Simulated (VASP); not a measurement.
# ZrN in VASP: single point with PBE

Aim: the single point of ZrN with PBE.

Everything below comes from runs of VASP 6.6.1. Logs are shortened: lines on timing, memory, paths and dates and some standing lists are left out, and cuts for length are marked.

### Step 1. The cell of the first run

The cell holds a slab with vacuum, 6 atoms: a = 3.416 Å, b = 3.416 Å, c = 23.623 Å, α = 90.00°, β = 90.00°, γ = 90.00°.

### Step 2. Single point, PBE

Contents of INCAR:

```
SYSTEM = ZrN
PREC = Accurate
ENCUT = 520
EDIFF = 1E-6
ISMEAR = 1
SIGMA = 0.1
LREAL = .False.
LASPH = .True.
NELM = 120
ALGO = Normal
ISIF = 2
LWAVE = .False.
LCHARG = .False.
LDIPOL = .True.
IDIPOL = 3
DIPOL = 0.5 0.5 0.653
GGA = PE
NBANDS = 34
GGA_COMPAT = .False.
NELMDL = -8
```

Contents of KPOINTS:

```
Automatic mesh
0
Gamma
  10 10 1
  0 0 0
```

Contents of POSCAR:

```
ZrN
1.0
    3.4158420528      0.0000000000      0.0000000000
    0.0000000000      3.4158420528      0.0000000000
    0.0000000000      0.0000000000     23.6232286961
Zr N
3 3
Direct
    0.5000000000      0.5000000000      0.5600593920
    0.0000000000      0.0000000000      0.6528700283
    0.5000000000      0.5000000000      0.7434664752
    0.0000000000      0.0000000000      0.5571530623
    0.5000000000      0.5000000000      0.6542487701
    0.0000000000      0.0000000000      0.7503845951
```

Potentials or basis: VASP PAW PBE potentials, release 64 (Zr_sv, N).

On the command line:

```sh
$ cat potpaw_PBE.64/Zr_sv/POTCAR potpaw_PBE.64/N/POTCAR > POTCAR
$ mpirun -np 1 vasp_std > vasp.out
```

OUTCAR:

```text
SYSTEM = ZrN
   PREC = Accurate
   ENCUT = 520
   EDIFF = 1E-6
   ISMEAR = 1
   LREAL = .False.
   LASPH = .True.
   NELM = 120
   ISIF = 2
   GGA = PE
   NELMDL = -8

 ion  position               nearest neighbor table
   1  0.500  0.500  0.560-   5 2.23   4 2.42   4 2.42   4 2.42   4 2.42   2 3.26   2 3.26   2 3.26
                             2 3.26
   2  0.000  0.000  0.653-   4 2.26   6 2.30   5 2.42   5 2.42   5 2.42   5 2.42   3 3.23   3 3.23
                             3 3.23   3 3.23   1 3.26   1 3.26   1 3.26   1 3.26
   3  0.500  0.500  0.743-   5 2.11   6 2.42   6 2.42   6 2.42   6 2.42   2 3.23   2 3.23   2 3.23
                             2 3.23
   4  0.000  0.000  0.557-   2 2.26   1 2.42   1 2.42   1 2.42   1 2.42
   5  0.500  0.500  0.654-   3 2.11   1 2.23   2 2.42   2 2.42   2 2.42   2 2.42
   6  0.000  0.000  0.750-   2 2.30   3 2.42   3 2.42   3 2.42   3 2.42

  LATTYP: Found a simple tetragonal cell.
 ALAT       =     3.4158420528
 C/A-ratio  =     6.9157848434

  Lattice vectors:

 A1 = (   3.4158420528,   0.0000000000,   0.0000000000)
 A2 = (   0.0000000000,   3.4158420528,   0.0000000000)
 A3 = (   0.0000000000,   0.0000000000,  23.6232286961)

Analysis of symmetry for initial positions (statically):
=====================================================================
 Subroutine PRICEL returns:
 Original cell was already a primitive cell.

 Routine SETGRP: Setting up the symmetry group for a
 simple tetragonal supercell.

 Subroutine GETGRP returns: Found  8 space group operations
 (whereof  8 operations were pure point group operations)
 out of a pool of 16 trial point group operations.

The static configuration has the point symmetry C_4v.

Analysis of symmetry for dynamics (positions and initial velocities):
=====================================================================
 Subroutine PRICEL returns:
 Original cell was already a primitive cell.

 Routine SETGRP: Setting up the symmetry group for a
 simple tetragonal supercell.

 Subroutine GETGRP returns: Found  8 space group operations
 (whereof  8 operations were pure point group operations)
 out of a pool of 16 trial point group operations.

The dynamic configuration has the point symmetry C_4v.

 Subroutine INISYM returns: Found  8 space group operations
 (whereof  8 operations are pure point group operations),
 and found     1 'primitive' translations

----------------------------------------------------------------------------------------

                                     Primitive cell

  volume of cell :     275.6353

  direct lattice vectors                    reciprocal lattice vectors
     3.415842053  0.000000000  0.000000000     0.292753583  0.000000000  0.000000000
     0.000000000  3.415842053  0.000000000     0.000000000  0.292753583  0.000000000
     0.000000000  0.000000000 23.623228696     0.000000000  0.000000000  0.042331216

  length of vectors
     3.415842053  3.415842053 23.623228696     0.292753583  0.292753583  0.042331216

  position of ions in fractional coordinates (direct lattice)
     0.500000000  0.500000000  0.560059392
     0.000000000  0.000000000  0.652870028
     0.500000000  0.500000000  0.743466475
     0.000000000  0.000000000  0.557153062
     0.500000000  0.500000000  0.654248770
     0.000000000  0.000000000  0.750384595

  ion indices of the primitive-cell ions
   primitive index   ion index
                 1           1
                 2           2
                 3           3
                 4           4
                 5           5
                 6           6

----------------------------------------------------------------------------------------

 KPOINTS: Automatic mesh

Automatic generation of k-mesh.
 Grid dimensions read from file:
 generate k-points for:   10   10    1

 Generating k-lattice:

  Cartesian coordinates                     Fractional coordinates (reciprocal lattice)
     0.029275358  0.000000000  0.000000000     0.100000000  0.000000000  0.000000000
     0.000000000  0.029275358  0.000000000     0.000000000  0.100000000  0.000000000
     0.000000000  0.000000000  0.042331216     0.000000000  0.000000000  1.000000000

  Length of vectors
     0.029275358  0.029275358  0.042331216

  Shift w.r.t. Gamma in fractional coordinates (k-lattice)
     0.000000000  0.000000000  0.000000000

 Subroutine IBZKPT returns following result:
 ===========================================

 Found     21 irreducible k-points:

 Following reciprocal coordinates:
            Coordinates               Weight
  0.000000  0.000000  0.000000      1.000000
  0.100000  0.000000  0.000000      4.000000
  0.200000  0.000000  0.000000      4.000000
  0.300000  0.000000  0.000000      4.000000
  0.400000  0.000000  0.000000      4.000000
  0.500000  0.000000  0.000000      2.000000
[... 13 lines left out ...]
  0.500000  0.400000  0.000000      4.000000
  0.500000  0.500000  0.000000      1.000000
   k-points           NKPTS =     21   k-points in BZ     NKDIM =     21   number of bands    NBANDS=     34
   number of dos      NEDOS =    301   number of ions     NIONS =      6
   total plane-waves  NPLWV = 141120
   dimension x,y,z NGX =    28 NGY =   28 NGZ =  180
   dimension x,y,z NGXF=    56 NGYF=   56 NGZF=  360
   ions per type =               3   3
   NGX,Y,Z   is equivalent  to a cutoff of  13.63, 13.63, 12.67 a.u.
   NGXF,Y,Z  is equivalent  to a cutoff of  27.25, 27.25, 25.33 a.u.
 SYSTEM =  ZrN
   PREC   = accura    normal or accurate (medium, high low for compatibility)
   ISTART =      0    job   : 0-new  1-cont  2-samecut
   ICHARG =      2    charge: 1-file 2-atom 10-const
   ISPIN  =      1    spin polarized calculation?
   LNONCOLLINEAR =      F non collinear calculations
   LSORBIT =      F    spin-orbit coupling
   LASPH  =      T    aspherical Exc in radial PAW
   ENCUT  =  520.0 eV  38.22 Ry    6.18 a.u.   6.35  6.35 43.92*2*pi/ulx,y,z
   NELM   =    120;   NELMIN=  2; NELMDL= -8     # of ELM steps
   EDIFF  = 0.1E-05   stopping-criterion for ELM
   LREAL  =      F    real-space projection
   EDIFFG = 0.1E-04   stopping-criterion for IOM
   NSW    =      0    number of steps for IOM
   IBRION =     -1    ionic relax: 0-MD 1-quasi-New 2-CG
   NFREE  =      0    steps in history (QN), initial steepest desc. (CG)
   ISIF   =      2    stress and relaxation
   ISYM   =      2    0-nonsym 1-usesym 2-fastsym
   POTIM  = 0.5000    time-step for ionic-motion
   TEBEG  =    0.0;   TEEND  =   0.0 temperature during run
   PSTRESS=    0.0 pullay stress
   NELECT =      51.0000    total number of electrons
   NUPDOWN=      -1.0000    fix difference up-down
   EMIN   =  10.00;   EMAX   =-10.00  energy-range for DOS
   EFERMI =   0.00;   METHOD = LEGACY
   ISMEAR =     1;   SIGMA  =   0.10  broadening in eV -4-tet -1-fermi 0-gaus
   EFERMI_NEDOS =   21; number of points for ismear=-14 and -15
   IALGO  =     38    algorithm
   IMIX   =      4    mixing-type and parameters
     AMIX     =   0.40;   BMIX     =  1.00
     AMIX_MAG =   1.60;   BMIX_MAG =  1.00
  volume/ion in A,a.u.               =      45.94       310.01
  Fermi-wavevector in a.u.,A,eV,Ry     =   0.932867  1.762864 11.840357  0.870242
  Thomas-Fermi vector in A             =   2.059510
   LORBIT       =      0    0 simple, 1 ext, 2 COOP (PROOUT), +10 PAW based schemes
   GGA     = PE    functional components
   LHFCALC =     F    Hartree Fock is set to
   AEXX    =    0.0000 exact exchange contribution
   IVDW    =     0    specifies the selected vdW correction
   LEPSILON=     F    determine dielectric tensor
   LRPA    =     F    only Hartree local field effects (RPA)
 non-spin polarized calculation
 Methfessel and Paxton  Order N= 1 SIGMA  =   0.10
  energy-cutoff  :      520.00
  volume of cell :      275.64
 maximum number of plane-waves:      7455
 NGX is ok and might be reduce to    28
   NGX = 13   NGY = 13   NGZ = 87

 dipolmoment           0.000000      0.000000     -0.000758 electrons x Angstroem

 number of electron      51.0000000 magnetization

 dipolmoment           0.000000      0.000000      0.020698 electrons x Angstroem

 Free energy of the ion-electron system (eV)
  ---------------------------------------------------
  ext. energy  EPLUGINS =         0.00000000
  ---------------------------------------------------
  free energy    TOTEN  =       -58.14136877 eV

  energy without entropy =      -58.14153801  energy(sigma->0) =      -58.14142519

 E-fermi :   1.5725     XC(G=0):  -4.1793

 val. band max:        1.5716197430   @ k =   0.2000   0.1000   0.0000
 cond. band min:       1.5754702507   @ k =   0.5000   0.2000   0.0000
 fundamental gap:      0.0038505077
 Fermi energy:         1.5724999144

 k-point     1 :       0.0000    0.0000    0.0000
  band No.  band energies     occupation
      1     -48.5176      2.00000
      2     -48.4246      2.00000
      3     -48.0596      2.00000
      4     -26.8042      2.00000
      5     -26.7516      2.00000
      6     -26.3666      2.00000
[... 26 lines left out ...]
     33       2.6866     -0.00000
     34       3.5416     -0.00000

 k-point     2 :       0.1000    0.0000    0.0000
  band No.  band energies     occupation
      1     -48.5151      2.00000
      2     -48.4219      2.00000
      3     -48.0582      2.00000
      4     -26.7976      2.00000
      5     -26.7650      2.00000
      6     -26.3953      2.00000
[... 26 lines left out ...]
     33       3.1089     -0.00000
     34       3.7921      0.00000

 k-point     3 :       0.2000    0.0000    0.0000
  band No.  band energies     occupation
      1     -48.5085      2.00000
      2     -48.4148      2.00000
      3     -48.0545      2.00000
      4     -26.8169      2.00000
      5     -26.7682      2.00000
      6     -26.4862      2.00000
[... 26 lines left out ...]
     33       3.6372      0.00000
     34       4.1097      0.00000

 k-point     4 :       0.3000    0.0000    0.0000
  band No.  band energies     occupation
      1     -48.5003      2.00000
      2     -48.4060      2.00000
      3     -48.0499      2.00000
      4     -26.8770      2.00000
      5     -26.7463      2.00000
      6     -26.6035      2.00000
[... 26 lines left out ...]
     33       3.8209      0.00000
     34       4.3718      0.00000

 k-point     5 :       0.4000    0.0000    0.0000
  band No.  band energies     occupation
      1     -48.4938      2.00000
      2     -48.3988      2.00000
      3     -48.0463      2.00000
      4     -26.9308      2.00000
      5     -26.7526      2.00000
      6     -26.6677      2.00000
[... 510 lines left out ...]
 k-point    19 :       0.4000    0.4000    0.0000
  band No.  band energies     occupation
      1     -48.4737      2.00000
      2     -48.3784      2.00000
      3     -48.0256      2.00000
      4     -26.7717      2.00000
      5     -26.6547      2.00000
      6     -26.6493      2.00000
[... 26 lines left out ...]
     33       4.8350      0.00000
     34       5.0022      0.00000

 k-point    20 :       0.5000    0.4000    0.0000
  band No.  band energies     occupation
      1     -48.4716      2.00000
      2     -48.3763      2.00000
      3     -48.0234      2.00000
      4     -26.7534      2.00000
      5     -26.6762      2.00000
      6     -26.6482      2.00000
[... 26 lines left out ...]
     33       4.9908      0.00000
     34       5.0115      0.00000

 k-point    21 :       0.5000    0.5000    0.0000
  band No.  band energies     occupation
      1     -48.4695      2.00000
      2     -48.3742      2.00000
      3     -48.0212      2.00000
      4     -26.7019      2.00000
      5     -26.6852      2.00000
      6     -26.6852      2.00000
[... 26 lines left out ...]
     33       4.9597      0.00000
     34       5.0450      0.00000

------------------------ aborting loop because EDIFF is reached ----------------------------------------

 vacuum level on the upper side and lower side of the slab       (xc-potential included)        -0.024        -0.331

  FORCE on cell =-STRESS in cart. coord.  units (eV):
  Direction    XX          YY          ZZ          XY          YZ          ZX
  --------------------------------------------------------------------------------------
  -------------------------------------------------------------------------------------
  Total      -15.9864907    -15.9864907     -1.6411715      0.0000000      0.0000000      0.0000000
  in kB      -92.9242160    -92.9242160     -9.5395904      0.0000000      0.0000000      0.0000000
  external PRESSURE =     -65.1293408 kB  Pullay stress =       0.0000000 kB

 VOLUME and BASIS-vectors are now :
 -----------------------------------------------------------------------------
  energy-cutoff  :      520.00
  volume of cell :      275.64
      direct lattice vectors                 reciprocal lattice vectors
     3.415842053  0.000000000  0.000000000     0.292753583  0.000000000  0.000000000
     0.000000000  3.415842053  0.000000000     0.000000000  0.292753583  0.000000000
     0.000000000  0.000000000 23.623228696     0.000000000  0.000000000  0.042331216

 POSITION                                       TOTAL-FORCE (eV/Angst)
 -----------------------------------------------------------------------------------
      1.70792      1.70792     13.23041         0.000000     -0.000000      1.608965
      0.00000      0.00000     15.42290         0.000000      0.000000     -0.055091
      1.70792      1.70792     17.56308         0.000000     -0.000000     -0.011585
      0.00000      0.00000     13.16175         0.000000      0.000000     -0.823330
      1.70792      1.70792     15.45547        -0.000000      0.000000     -0.780512
      0.00000      0.00000     17.72651         0.000000      0.000000      0.061553
 -----------------------------------------------------------------------------------
    total drift:                                0.000000      0.000000      0.000018

  FREE ENERGIE OF THE ION-ELECTRON SYSTEM (eV)
  ---------------------------------------------------
  free  energy   TOTEN  =       -58.1413687738 eV

  energy  without entropy=      -58.1415380090  energy(sigma->0) =      -58.14142519

 vacuum level on the upper side and lower side of the slab         3.776         3.464
```

Run time: 11 min. Hardware: 1 thread of Intel Xeon Platinum 8259CL at 2.50GHz (Skylake/Cascade Lake), shared host; peak memory 0.45 GiB.

What came out:

```
Free energy            : -58.1414 eV
Largest force          : 1.609 eV/Å
Band gap on the k mesh : zero (an odd number of electrons rules out a gap without spin polarisation)
```

Forces on the atoms (eV/Å):
```
Zr   0.000  0.000  1.609
Zr   0.000  0.000 -0.055
Zr   0.000  0.000 -0.012
N    0.000  0.000 -0.823
N    0.000  0.000 -0.781
N    0.000  0.000  0.062
```

Levels at points of the mesh, in eV from the Fermi level:
```
           k point  band 24  band 25  band 26  band 27  band 28  band 29
(0.00, 0.00, 0.00)    -2.29    -2.29    -1.71    -0.35     0.05     0.15
(0.50, 0.00, 0.00)    -3.67     0.91     1.25     1.42     1.53     2.08
(0.50, 0.50, 0.00)    -2.25    -1.96    -1.96     0.77     0.77     1.90
```

Caveat: an odd number of electrons without spin polarisation forces a metal; a magnetic or distorted state may lie lower.
